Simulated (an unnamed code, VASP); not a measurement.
## One calculation of ZnSe, two programs

```
CELL_PARAMETERS angstrom
2.84476 2.84476 0.00000
-2.84476 2.84476 0.00000
0.00000 2.84476 2.78303
ATOMIC_POSITIONS crystal
Zn 0.00000 0.00000 0.00000
Se 0.75000 0.25000 0.50000
```

Change from the starting cell: film at in-plane strain +0.01.

Alike in both runs: task single point; functional PBEsol; k mesh 8 × 8 × 8; non-collinear spin, spin-orbit coupling.

|  | VASP | unnamed code |
| --- | --- | --- |
| version | VASP 6.6.1 | unnamed code |
| potentials or method | VASP PAW PBE potentials, release 64 (Zn, Se), cutoff 520 eV | all-electron LAPW |
| occupations | gaussian, width 0.01 eV | fixed |

The unnamed code gave:

```
pressure (GPa)                                                : -0.5
traceless stress, the component that is largest in VASP (GPa) : 0.51
```

**Question.** Which values does VASP return?

**Answer.** Pressure (GPa): -0.2; traceless stress, the component that is largest in VASP (GPa): 0.50.

VASP's potentials were made for PBE, not for PBEsol. The unnamed code ran all-electron here, and VASP with PAW potentials.

Run times:

- unnamed code: 93 s of wall time on 1 thread of an Intel Xeon 6975P-C (Granite Rapids), started by `dft run input.yaml --threads 1 --pin off --max-ram 3072MiB --backend cpu --events-out ev --progress --plain --runs-dir out`.

Each time is that of a single run on a shared host, so it is rough. A time includes anything else that the run computed. The unnamed code was a development build. These times show the scale of the cost.
